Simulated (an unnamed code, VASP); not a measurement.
## One calculation of Si7Ge, two programs

```
Ge Si
1.0
     7.69441    0.00000    0.00000
    -3.84721    6.66356    0.00000
     0.00000    0.00000   20.47260
Ge Si
1 7
Direct
  0.16667 0.33333 0.51372
  0.16641 0.83321 0.51194
  0.66679 0.33359 0.51194
  0.66679 0.83321 0.51194
  0.33538 0.16462 0.48746
  0.33538 0.67076 0.48746
  0.82924 0.16462 0.48746
  0.83333 0.66667 0.48809
```

Alike in both runs: task single point; functional PBE; dispersion D3(BJ); k mesh 9 × 9 × 1; occupations gaussian, width 0.05 eV; no spin polarisation.

|  | VASP | unnamed code |
| --- | --- | --- |
| version | VASP 6.6.1 | unnamed code |
| potentials or method | VASP PAW PBE potentials, release 64 (Ge_d, Si) | scalar-relativistic, plane waves, PAW |
| plane-wave cutoff (eV) | 410 | 420 |
| valence electrons in the cell | 42 | 42 |

```tsv
	VASP	unnamed code	unnamed code less VASP
gap on the k mesh at the Fermi level (eV)	none	none	-
rms of the force components (eV/Å)	0.019	0.022	+0.0027
```

Atom by atom the forces differ by 0.005 eV/Å (rms over components). A gap of «none» marks a metal or a gap that the smearing closes.

Time and hardware:

|  | VASP | unnamed code |
| --- | --- | --- |
| wall time | not given | 26 s |
| run on | 1 core | 2 threads |
| processor | AMD EPYC (Zen 3) | Arm Neoverse V1 |
| launch command | `mpirun -np 1 vasp_std > vasp.out` | `dft run input.yaml --threads 2 --pin off --max-ram 4423MiB --backend cpu --events-out ev --progress --plain --runs-dir out` |

Each time is that of a single run on a shared host, so it is rough. A time includes anything else that the run computed. The unnamed code was a development build.
